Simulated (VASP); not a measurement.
Input of a VASP 6.6.1 run:

Contents of INCAR:

```
SYSTEM = ZnF2
PREC = Accurate
ENCUT = 600
EDIFF = 1E-6
ISMEAR = 0
SIGMA = 0.05
LREAL = .False.
LASPH = .True.
NELM = 120
ALGO = Normal
ISIF = 2
LWAVE = .False.
LCHARG = .False.
GGA = PE
NBANDS = 35
GGA_COMPAT = .False.
```

The input KPOINTS:

```
regular mesh
0
Gamma
  6 6 10
  0 0 0
```

POSCAR

```
ZnF2
1.0
    4.7999912286      0.0000000000      0.0000000000
    0.0000000000      4.7999912286      0.0000000000
    0.0000000000      0.0000000000      3.1756124510
Zn F
2 4
Direct
    0.0000000000      0.0000000000      0.0000000000
    0.5000000000      0.5000000000      0.5000000000
    0.3043824408      0.3043824408      0.0000000000
    0.1956175592      0.8043824408      0.5000000000
    0.6956175592      0.6956175592      0.0000000000
    0.8043824408      0.1956175592      0.5000000000
```

Potentials or basis: VASP PAW PBE potentials, release 64 (Zn, F).

Launch:

```sh
$ cat potpaw_PBE.64/Zn/POTCAR potpaw_PBE.64/F/POTCAR > POTCAR
$ mpirun -np 1 vasp_std > vasp.out
```

**Question.** Predict the pressure.

**Answer.** 0.3 GPa.

**Question.** Estimate the band gap on the k mesh.

**Answer.** 3.46 eV.

**Question.** Predict the largest force.

**Answer.** 0.014 eV/Å.

Forces in eV/Å, atoms in the order of the input:
```
Zn   0.000  0.000  0.000
Zn   0.000  0.000  0.000
F   -0.010 -0.010  0.000
F    0.010 -0.010  0.000
F    0.010  0.010  0.000
F   -0.010  0.010  0.000
```

A k mesh can miss the band edges.

Time and hardware: the PBE single point behind this (6 atoms in its input) took 96 s (wall time) on one MPI rank of AMD EPYC 9R45 (Zen 5). The host was shared with other jobs.
